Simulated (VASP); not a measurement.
Input of a VASP 6.6.1 run:

Contents of INCAR:

```
PREC     = Accurate       # precision mode
ENCUT    = 520            # plane-wave cutoff, eV
EDIFF    = 1E-6           # SCF threshold, eV
ISMEAR   = -1             # smearing method
SIGMA    = 0.05           # smearing width, eV
LREAL    = Auto         
LASPH    = True           # aspherical terms in the spheres
NELM     = 60             # most SCF steps
ALGO     = Normal         # electronic algorithm
ISIF     = 2              # what is computed and relaxed
LWAVE    = False          # write WAVECAR
LCHARG   = False          # write CHGCAR
GGA      = PS             # functional
NELECT   = 378.0        
ISYM     = 0            
NBANDS   = 242            # bands
```

KPOINTS

```
Automatic mesh
0
Gamma
  1 1 1
  0.25 0.25 0.25
```

Contents of POSCAR:

```
B48N47
1.0
    7.6229900000      0.0000000000      0.0000000000
    0.0000000000      8.8022710000      0.0000000000
    0.0000000000      0.0000000000      8.4065820000
B N
48 47
Direct
    0.0001230000      0.1665150000      0.0005580000
    0.0001430000      0.1666310000      0.5009080000
    0.3334690000      0.1664950000      0.0004000000
    0.3335320000      0.1656500000      0.5010890000
    0.1666150000      0.4165320000      0.0002210000
    0.1665550000      0.4164810000      0.5012230000
    0.0001220000      0.6669850000      0.0001830000
    0.9997070000      0.6677870000      0.5013090000
    0.6667310000      0.1665000000      0.0004040000
    0.6664740000      0.1658340000      0.5011210000
    0.5001060000      0.4165220000      0.9984220000
    0.5001150000      0.4080660000      0.5035000000
    0.3332710000      0.6667820000      0.9983240000
    0.3249720000      0.6709420000      0.5033070000
    0.1666700000      0.9167770000      0.0003510000
    0.1659570000      0.9170040000      0.5010610000
    0.8336080000      0.4165050000      0.0002270000
    0.8338130000      0.4163320000      0.5010730000
    0.6668840000      0.6667960000      0.9983910000
    0.6750420000      0.6707690000      0.5033510000
    0.5000890000      0.9168200000      0.0002000000
    0.5000680000      0.9167240000      0.5011400000
    0.8335360000      0.9167870000      0.0003660000
    0.8339890000      0.9172840000      0.5011870000
    0.1668150000      0.0833510000      0.2502350000
    0.1665480000      0.0834150000      0.7507940000
    0.0001260000      0.3329770000      0.2503320000
    0.0000410000      0.3328150000      0.7507860000
    0.5000540000      0.0836320000      0.2502420000
    0.5000130000      0.0837190000      0.7508500000
    0.3329390000      0.3334860000      0.2499930000
    0.3323900000      0.3331000000      0.7503960000
    0.1665910000      0.5828750000      0.2498600000
    0.1661470000      0.5825550000      0.7503310000
    0.0000090000      0.8333940000      0.2501010000
    0.0000000000      0.8334620000      0.7508730000
    0.8332800000      0.0834550000      0.2502470000
    0.8334910000      0.0834600000      0.7508220000
    0.6671620000      0.3334990000      0.2499740000
    0.6676860000      0.3330960000      0.7504120000
    0.5000310000      0.5833760000      0.2389230000
    0.4999910000      0.5832980000      0.7487240000
    0.3337630000      0.8336520000      0.2499590000
    0.3336440000      0.8342160000      0.7503800000
    0.8336070000      0.5826950000      0.2498090000
    0.8338630000      0.5824750000      0.7504070000
    0.6663580000      0.8336680000      0.2499600000
    0.6663730000      0.8342260000      0.7503930000
    0.0001330000      0.1665080000      0.1878240000
    0.0000780000      0.1665580000      0.6877610000
    0.3336140000      0.1671110000      0.1877870000
    0.3333780000      0.1668080000      0.6875990000
    0.1668150000      0.4167240000      0.1877340000
    0.1666070000      0.4165520000      0.6876520000
    0.0001540000      0.6665020000      0.1877270000
    0.0000040000      0.6665200000      0.6874020000
    0.6665860000      0.1671090000      0.1877770000
    0.6667420000      0.1668330000      0.6876280000
    0.5001280000      0.4177430000      0.1889890000
    0.5000820000      0.4170270000      0.6855090000
    0.3343410000      0.6661770000      0.1889320000
    0.3337210000      0.6664980000      0.6854200000
    0.1670780000      0.9163530000      0.1877530000
    0.1667870000      0.9165990000      0.6875600000
    0.8334530000      0.4166340000      0.1876790000
    0.8335790000      0.4165280000      0.6876670000
    0.6658770000      0.6661930000      0.1889530000
    0.6664180000      0.6664390000      0.6854350000
    0.5001000000      0.9167180000      0.1877050000
    0.5000630000      0.9169100000      0.6876570000
    0.8331160000      0.9163930000      0.1877880000
    0.8332890000      0.9166330000      0.6875980000
    0.1671720000      0.0831970000      0.4376920000
    0.1667950000      0.0833010000      0.9377360000
    0.0002450000      0.3335450000      0.4377470000
    0.0000520000      0.3333240000      0.9376730000
    0.5000350000      0.0831280000      0.4378210000
    0.5000260000      0.0833090000      0.9376710000
    0.3343040000      0.3354190000      0.4373430000
    0.3335420000      0.3335130000      0.9374120000
    0.1688930000      0.5832580000      0.4373430000
    0.1668750000      0.5833820000      0.9373200000
    0.9999770000      0.8333000000      0.4377900000
    0.0000240000      0.8333380000      0.9376600000
    0.8329480000      0.0836040000      0.4376820000
    0.8332740000      0.0833150000      0.9377460000
    0.6658280000      0.3354820000      0.4372980000
    0.6665420000      0.3335100000      0.9374230000
    0.5000380000      0.5833370000      0.9357620000
    0.3350510000      0.8315000000      0.4373410000
    0.3334560000      0.8331030000      0.9373810000
    0.8314330000      0.5825940000      0.4371820000
    0.8332070000      0.5833790000      0.9373960000
    0.6651240000      0.8315820000      0.4373380000
    0.6665960000      0.8330930000      0.9373960000
```

Potentials or basis: VASP PAW PBE potentials, release 64 (B, N).

Command:

```sh
$ cat potpaw_PBE.64/B/POTCAR potpaw_PBE.64/N/POTCAR > POTCAR
$ mpirun -np 1 vasp_std > vasp.out
```

(1) What does it give for the largest force?

Results:

(1) 0.105 eV/Å.

Caveat: the k points lie up to 0.82 Å⁻¹ apart; the cell carries a net charge on a neutralising background, which shifts energy and pressure; the PAW data sets were made with another functional, which shifts forces and pressure a little.

Cost: a run of the PBEsol single point behind this (95 atoms in its input) needed 19 min of wall time on one MPI rank of AMD EPYC 7R13 (Zen 3). The host was shared with other jobs.
